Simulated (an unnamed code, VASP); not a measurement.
# SiC: VASP beside the unnamed code

```
CELL_PARAMETERS angstrom
0.00000 6.18986 0.00000
-5.36057 -3.09493 0.00000
0.00000 0.00000 21.82000
ATOMIC_POSITIONS crystal
Si 0.16667 0.33333 0.66124
Si 0.16494 0.83234 0.66121
Si 0.66576 0.33325 0.66224
Si 0.66568 0.83408 0.66121
C 0.33244 0.16528 0.66269
C 0.33243 0.66658 0.66153
C 0.83372 0.16790 0.66269
C 0.83111 0.66657 0.66266
```

Alike in both runs: task single point; functional PBEsol; dispersion D4; k mesh 6 × 6 × 1; occupations gaussian, width 0.04 eV; no spin polarisation.

|  | VASP | unnamed code |
| --- | --- | --- |
| version | VASP 6.6.1 | unnamed code |
| potentials or method | VASP PAW PBE potentials, release 64 (Si, C) | scalar-relativistic, plane waves, PAW |
| plane-wave cutoff (eV) | 520 | 420 |
| valence electrons in the cell | 32 | 32 |

```tsv
	VASP	unnamed code	unnamed code less VASP
gap on the k mesh at the Fermi level (eV)	2.50	2.51	+0.009
least direct gap on the mesh (eV)	2.53	2.54	+0.009
rms of the force components (eV/Å)	0.084	0.084	0.0000
```

VASP's potentials were made for PBE, not for PBEsol, and the unnamed code warns of the same on its side. Atom by atom the forces differ by 0.000 eV/Å (rms over components). The unnamed code's warnings: near symmetry operation missed by atoms, xc potential rough in thin density.

Cost of the runs:

|  | VASP | unnamed code |
| --- | --- | --- |
| wall time | not given | 9.7 s |
| run on | 1 core | 4 threads |
| processor | virtual AMD Turin | Intel Xeon at 2.6 GHz (Ice Lake) |
| launch command | `mpirun -np 1 vasp_std > vasp.out` | `dft run input.yaml --threads 4 --pin off --max-ram 10240MiB --backend cpu --events-out ev --progress --plain --runs-dir out` |

Each time is that of a single run on a host shared with other jobs, which can slow it. A run may also have computed things that aren't shown. The unnamed code was a development build. These times show the scale of the cost.
